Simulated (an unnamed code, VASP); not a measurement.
## TaVN2: VASP beside the unnamed code

```
Ta V N
1.0
     3.04987    0.00000    0.00000
     0.00000    3.04987    0.00000
     0.00000    0.00000    4.29606
Ta V N
1 1 2
Direct
  0.00000 0.00000 0.00000
  0.50000 0.50000 0.50000
  0.50000 0.50000 0.00000
  0.00000 0.00000 0.50000
```

Alike in both runs: functional r2SCAN; k mesh 9 × 9 × 6; occupations fermi-dirac, width 0.05 eV; collinear spin.

|  | VASP | unnamed code |
| --- | --- | --- |
| version | VASP 6.6.1 | unnamed code |
| potentials or method | VASP PAW PBE potentials, release 64 (Ta_pv, V_sv, N) | unnamed-code PAW |
| plane-wave cutoff (eV) | 520 | 500 |
| valence electrons in the cell | 34 | 36 |
| task | single point | band structure |

VASP gave:

| Item | Value |
| --- | --- |
| gap on the k mesh at the Fermi level (eV) | none |
| pressure (GPa) | 2.5 |
| traceless stress, the component that is largest in VASP (GPa) | -1.69 |
| net moment per atom (μB) | 0.49 |
| size of the moment on the site where the two differ most (μB) | 1.88 |

Task: What did the unnamed code give for the same quantities?

Result: gap on the k mesh at the Fermi level (eV): none; pressure (GPa): 1.0; traceless stress, the component that is largest in VASP (GPa): -2.15; net moment per atom (μB): 0.49; size of the moment on the site where the two differ most (μB): 1.63.

VASP's potentials were made for PBE, not for r2SCAN. Site moments also hang on the region over which each program counts them. A gap of «none» marks a metal or a gap that the smearing closes. VASP's potentials hold 34 valence electrons a cell and the unnamed code's 36, so a difference there can come from the potentials and not from the codes.

Spin-orbit coupling is off throughout. Noted on the unnamed code's run: the magnetic or orbital state may not be the lowest.

Time and hardware:

|  | VASP | unnamed code |
| --- | --- | --- |
| wall time | not given | 21 s |
| run on | 1 core | 2 threads |
| processor | Intel Xeon 8259CL | Intel Xeon Platinum 8375C (Ice Lake) |
| launch command | `mpirun -np 1 vasp_std > vasp.out` | `dft run input.yaml --threads 2 --pin off --max-ram 5632MiB --backend cpu --events-out ev --progress --plain --runs-dir out` |

Each time is that of a single run on a shared host, so it is rough. A time includes anything else that the run computed. The unnamed code was a development build. These times show the scale of the cost.
